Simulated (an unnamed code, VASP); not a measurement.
# Two plane-wave programs on NiSO

```
Ni O S
1.0
     3.04822    0.00000    0.00000
    -1.52411    2.63983    0.00000
     0.00000    0.00000   28.72924
Ni O S
1 1 1
Direct
  0.00000 0.00000 0.31747
  0.33333 0.66667 0.34839
  0.66667 0.33333 0.27395
```

Alike in both runs: task single point; functional LDA; k mesh 12 × 12 × 1; no spin polarisation.

|  | VASP | unnamed code |
| --- | --- | --- |
| version | VASP 6.6.1 | unnamed code |
| potentials or method | VASP PAW LDA potentials, release 64 (Ni, O, S) | plane waves, PAW |
| plane-wave cutoff (eV) | 520 | 420 |
| occupations | gaussian, width 0.01 eV | fixed |
| valence electrons in the cell | 22 | 30 |

```tsv
	VASP	unnamed code	unnamed code less VASP
gap on the k mesh at the Fermi level (eV)	0.23	0.24	+0.014
rms of the force components (eV/Å)	0.272	0.281	+0.0090
```

LDA's correlation is that of Perdew and Zunger in VASP and of Perdew and Wang (1992) in the unnamed code. Atom by atom the forces differ by 0.010 eV/Å (rms over components). VASP's potentials hold 22 valence electrons a cell and the unnamed code's 30, so a difference there can come from the potentials and not from the codes.

How long it took:

|  | VASP | unnamed code |
| --- | --- | --- |
| wall time | not given | 5.9 s |
| run on | 1 core | 4 threads |
| processor | Intel Xeon 6975P-C (Granite Rapids) | Intel Xeon Platinum 8259CL (Skylake/Cascade Lake) |
| launch command | `mpirun -np 1 vasp_std > vasp.out` | `dft run input.yaml --threads 4 --pin off --max-ram 5529MiB --backend cpu --events-out ev --progress --plain --runs-dir out` |

Each time is that of a single run on a host shared with other jobs, which can slow it. A time includes anything else that the run computed. The unnamed code was a development build.
